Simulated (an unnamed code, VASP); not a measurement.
Li2O in VASP and in the unnamed code

```
Li O
1.0
    -0.02310    2.29795    2.29795
     2.29795   -0.02310    2.29795
     2.29795    2.29795   -0.02310
Li O
2 1
Cartesian
  1.1432 1.1432 1.1432
  3.4296 3.4296 3.4296
  0.0000 0.0000 0.0000
```

Change from the starting cell: equal xy, yz and zx shear strains of -1 %, crystal datasets.

Alike in both runs: task electric field gradients; functional PBEsol; k mesh 9 × 9 × 9; occupations fermi-dirac, width 0.03 eV; no spin polarisation.

|  | VASP | unnamed code |
| --- | --- | --- |
| version | VASP 6.6.1 | unnamed code |
| potentials or method | VASP PAW PBE potentials, release 64 (Li_sv, O), cutoff 650 eV | all-electron PAW with datasets made for the crystal, scalar-relativistic |

|  | VASP | unnamed code | unnamed code less VASP |
| --- | --- | --- | --- |
| gap on the k mesh at the Fermi level (eV) | 4.90 | 4.91 | +0.011 |
| pressure (GPa) | -2.2 | -2.1 | +0.07 |
| traceless stress, the component that is largest in VASP (GPa) | 0.56 | 0.55 | -0.017 |
| rms of the force components (eV/Å) | 0.003 | 0.001 | -0.0018 |
| size of Vzz on the site where it differs most (V/Å²) | 3.3 | 3.2 | -0.15 |

VASP's potentials were made for PBE, not for PBEsol. Atom by atom the forces differ by 0.002 eV/Å (rms over components). The unnamed code ran all-electron here, and VASP with PAW potentials.

How long it took:

|  | VASP | unnamed code |
| --- | --- | --- |
| wall time | not given | 8 s |
| run on | 1 core | 1 thread |
| processor | Intel Xeon Platinum 8259CL (Skylake/Cascade Lake) | Arm Neoverse V1 |
| launch command | `mpirun -np 1 vasp_std > vasp.out` | `dft run input.yaml --threads 1 --pin off --max-ram 4096MiB --backend cpu --events-out ev --progress --plain --runs-dir out` |

Each time is that of a single run on a shared host, so it is rough. A time includes anything else that the run computed. The unnamed code was a development build.
